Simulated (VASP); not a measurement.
Write the native input for VASP 6.6.1 that does the following.

```
Task                   : single point
Functional             : r2SCAN
Potentials or basis    : VASP PAW PBE potentials, release 64 (Mn_pv, S)
Cutoff                 : 520 eV
k mesh                 : 5 × 5 × 4
Occupations            : tetrahedron
Spin                   : collinear spin, ferromagnetic start
Starting moments       : [4.5, 4.5, 0.0, 0.0] μB
Dipole correction      : no
Further INCAR settings : ALGO = Normal; EDIFF = 1e-06; NBANDS = 31
```

Crystal: MnS.

```
CELL_PARAMETERS angstrom
-2.54696 -0.02185 2.50181
2.64959 0.03728 2.60444
0.05913 5.37534 0.01543
ATOMIC_POSITIONS crystal
Mn 0.94427 0.04600 0.00310
Mn 0.54953 0.49038 0.46999
S 0.01782 0.97196 0.50697
S 0.51618 0.46979 0.98051
```

The input as run:

POSCAR

```
MnS
1.0
   -2.5469610000     -0.0218470000      2.5018050000
    2.6495930000      0.0372800000      2.6044370000
    0.0591270000      5.3753410000      0.0154330000
Mn S
2 2
Direct
    0.9442730000      0.0460050000      0.0031020000
    0.5495260000      0.4903820000      0.4699880000
    0.0178160000      0.9719570000      0.5069740000
    0.5161750000      0.4697910000      0.9805070000
```

INCAR.step1

```
ALGO = Normal
EDIFF = 1E-4
ENCUT = 520
GGA = PE
ISMEAR = -5
ISPIN = 2
LASPH = True
LCHARG = False
LMAXMIX = 4
LREAL = False
LWAVE = True
MAGMOM = 4.5 4.5 0 0
NBANDS = 31
NELM = 150
PREC = Accurate
SIGMA = 0.1
```

INCAR.step2

```
ALGO = Normal
EDIFF = 1E-6
ENCUT = 520
ISIF = 2
ISMEAR = -5
ISPIN = 2
ISTART = 1
LASPH = True
LCHARG = True
LELF = True
LMAXMIX = 4
LMIXTAU = True
LORBIT = 11
LREAL = False
LVHAR = True
LWAVE = False
MAGMOM = 4.5 4.5 0 0
METAGGA = R2SCAN
NBANDS = 31
NELM = 150
PREC = Accurate
SIGMA = 0.1
```

KPOINTS

```
k-points
0
Gamma
  5 5 4
```

Potentials or basis: VASP PAW PBE potentials, release 64 (Mn_pv, S).

Run with:

```console
$ cat potpaw_PBE.64/Mn_pv/POTCAR potpaw_PBE.64/S/POTCAR > POTCAR
$ cp INCAR.step1 INCAR
$ mpirun -np 1 vasp_std > vasp.out
$ cp INCAR.step2 INCAR
$ mpirun -np 1 vasp_std > vasp.out
```

It gave:

```yaml
Pressure: 3.7 GPa
Largest_force: 2.131 eV/Å
Net_moment: 10.00 μB per cell
Site_moments: Mn +4.45, +4.50; S +0.15 μB
Valence_electrons_inside_the_program's_atomic_spheres: Mn 11.37, 11.28; S 3.79, 3.82
```

Caveat: the PAW data sets were made with another functional, which shifts forces and pressure a little; only a ferromagnetic start was run, and an antiferromagnetic order may lie lower in energy; tetrahedron occupations give inexact forces and stress in metals.

It took 17 min on 1 thread of Intel Xeon 8259CL, with other jobs on the host, peak memory 0.31 GiB.
